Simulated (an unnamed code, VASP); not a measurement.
Two plane-wave programs on AlGa3N2

File INCAR:

```
PREC     = Accurate       # precision mode
ENCUT    = 600            # plane-wave cutoff, eV
EDIFF    = 1E-7           # SCF threshold, eV
ISMEAR   = 0              # smearing method
SIGMA    = 0.1            # smearing width, eV
LREAL    = False          # projectors in reciprocal space
LASPH    = True           # aspherical terms in the spheres
NELM     = 80             # most SCF steps
ALGO     = Normal         # electronic algorithm
ISIF     = 3              # what is computed and relaxed
LWAVE    = False          # write WAVECAR
LCHARG   = False          # write CHGCAR
GGA      = PE             # functional
IBRION   = 2              # ionic algorithm
NSW      = 100            # ionic steps
EDIFFG   = -0.01          # ionic threshold
```

KPOINTS

```
Automatic mesh
0
Gamma
  12 12 4
```

Contents of POSCAR:

```
AlGa3N2
1.0
    3.2035226485      0.0000000000      0.0000000000
   -1.6017613243      2.7743319952      0.0000000000
    0.0000000000      0.0000000000      9.4362046052
Al Ga N
1 3 2
Direct
    0.3333333333      0.6666666667      0.2540617949
    0.0000000000      0.0000000000      0.9786710766
    0.6666666667      0.3333333333      0.5241168893
    0.0000000000      0.0000000000      0.7118830588
    0.3333333333      0.6666666667      0.0534578248
    0.6666666667      0.3333333333      0.3148093555
```

Input for the unnamed code:

```yaml
crystal:
  lattice:
    - [3.2035226485, 0.0, 0.0]
    - [-1.6017613243, 2.7743319952, 0.0]
    - [0.0, 0.0, 9.4362046052]
  atoms:
    - { symbol: Al, position: [0.3333333333, 0.6666666667, 0.2540617949] }
    - { symbol: Ga, position: [0.0, 0.0, 0.9786710766] }
    - { symbol: Ga, position: [0.6666666667, 0.3333333333, 0.5241168893] }
    - { symbol: Ga, position: [0.0, 0.0, 0.7118830588] }
    - { symbol: "N", position: [0.3333333333, 0.6666666667, 0.0534578248] }
    - { symbol: "N", position: [0.6666666667, 0.3333333333, 0.3148093555] }
basis:
  ecutwfc: 420
kpoints:
  mp_grid: { grid: [12, 12, 4] }
hamiltonian:
  xc: pbe
scf:
  occupations: { method: gaussian, width: 0.1 }
output:
  forces: true
  stress: true
  eigenvalues: true
relax:
  adjacent_minimum: "off"
  f_tol: 0.01
  max_steps: 80
  cell: { stress_tol: 0.05 }
```

Alike in both runs: task relaxation of cell and atoms; functional PBE; k mesh 12 × 12 × 4; occupations gaussian, width 0.1 eV; no spin polarisation.

```csv
,VASP,unnamed code
version,VASP 6.6.1,unnamed code
potentials or method,"VASP PAW PBE potentials, release 64 (Al, Ga_d, N)","scalar-relativistic, plane waves, PAW"
plane-wave cutoff (eV),600,420
valence electrons in the cell,52,52
```

```csv
,VASP,unnamed code,unnamed code less VASP
"gap on the k mesh at the Fermi level, each at its own relaxed structure (eV)",none,none,-
relaxed volume (Å³/atom),14.00,14.01,+0.005
relaxed length of the cell vector where the two differ most in proportion (Å),3.219,3.220,+0.0012
```

A gap of «none» marks a metal or a gap that the smearing closes.

Cost of the runs:

- unnamed code: 124 s of wall time on 1 thread of an Intel Xeon at 2.7 GHz, started by `dft run input.yaml --threads 1 --pin off --max-ram 2560MiB --backend cpu --events-out ev --progress --plain --runs-dir out`.

Each time is that of a single run on a shared host, so it is rough. The unnamed code's time covers its whole relaxation, of 8 steps. The unnamed code was a development build.
